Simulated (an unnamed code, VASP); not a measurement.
ZrAl3N4 in VASP and in the unnamed code

Contents of INCAR:

```
SYSTEM = ZrAl3N4
ALGO = Normal
EDIFF = 1E-7
EDIFFG = -0.01
ENCUT = 600
GGA_COMPAT = .False.
IBRION = 2
ISIF = 3
ISMEAR = 0
LASPH = .True.
LCHARG = .False.
LREAL = .False.
LWAVE = .False.
NELM = 120
NELMIN = 4
NSW = 100
PREC = Accurate
SIGMA = 0.1
```

KPOINTS

```
k-points
0
Gamma
  12 12 6
  0 0 0
```

POSCAR

```
ZrAl3N4
1.0
    3.0262623218      0.0000000000      0.0000000000
    0.0000000000      3.0262623218      0.0000000000
    0.0000000000      0.0000000000      8.5117240389
Zr Al N
1 3 4
Direct
    0.0000000000      0.0000000000      0.0000000000
    0.5000000000      0.5000000000      0.2674040258
    0.0000000000      0.0000000000      0.5000000000
    0.5000000000      0.5000000000      0.7325959742
    0.0000000000      0.0000000000      0.2700194871
    0.5000000000      0.5000000000      0.5000000000
    0.0000000000      0.0000000000      0.7299805129
    0.5000000000      0.5000000000      0.0000000000
```

Input for the unnamed code:

```yaml
crystal:
  lattice:
    - [3.0262623218, 0.0, 0.0]
    - [0.0, 3.0262623218, 0.0]
    - [0.0, 0.0, 8.5117240389]
  atoms:
    - { symbol: Zr, position: [0.0, 0.0, 0.0] }
    - { symbol: Al, position: [0.5, 0.5, 0.2674040258] }
    - { symbol: Al, position: [0.0, 0.0, 0.5] }
    - { symbol: Al, position: [0.5, 0.5, 0.7325959742] }
    - { symbol: "N", position: [0.0, 0.0, 0.2700194871] }
    - { symbol: "N", position: [0.5, 0.5, 0.5] }
    - { symbol: "N", position: [0.0, 0.0, 0.7299805129] }
    - { symbol: "N", position: [0.5, 0.5, 0.0] }
basis:
  ecutwfc: 420
kpoints:
  mp_grid: { grid: [12, 12, 6] }
hamiltonian:
  xc: lda
scf:
  occupations: { method: gaussian, width: 0.1 }
  initial_density: { chi_scale: 0.1 }
  mixing: { algorithm: msr1, beta: 0.7 }
output:
  forces: true
  eigenvalues: true
  stress: true
relax:
  adjacent_minimum: "off"
  f_tol: 0.01
  max_steps: 80
  cell: { stress_tol: 0.05 }
```

Alike in both runs: task relaxation of cell and atoms; functional LDA; k mesh 12 × 12 × 6; occupations gaussian, width 0.1 eV; no spin polarisation.

|  | VASP | unnamed code |
| --- | --- | --- |
| version | VASP 6.6.1 | unnamed code |
| potentials or method | VASP PAW LDA potentials, release 64 (Zr_sv, Al, N) | scalar-relativistic, plane waves, PAW |
| plane-wave cutoff (eV) | 600 | 420 |
| valence electrons in the cell | 41 | 41 |

VASP gave:

| Property | Result |
| --- | --- |
| gap on the k mesh at the Fermi level, each at its own relaxed structure (eV) | none |
| relaxed volume (Å³/atom) | 9.34 |
| relaxed length of the cell vector where the two differ most in proportion (Å) | 8.359 |

Q: Which values does the unnamed code return?

A: gap on the k mesh at the Fermi level, each at its own relaxed structure (eV): none; relaxed volume (Å³/atom): 9.32; relaxed length of the cell vector where the two differ most in proportion (Å): 8.351.

LDA's correlation is that of Perdew and Zunger in VASP and of Perdew and Wang (1992) in the unnamed code. A gap of «none» marks a metal or a gap that the smearing closes.

How long it took:

|  | VASP | unnamed code |
| --- | --- | --- |
| wall time | not given | 64 s |
| run on | 1 core | 1 thread |
| processor | virtual AMD Turin | Intel Xeon 6975P-C (Granite Rapids) |
| launch command | `mpirun -np 1 vasp_std > vasp.out` | `dft run input.yaml --threads 1 --pin off --max-ram 2560MiB --backend cpu --events-out ev --progress --plain --runs-dir out` |

Each time is that of a single run on a shared host, so it is rough. The unnamed code's time covers its whole relaxation, of 8 steps. The unnamed code was a development build.
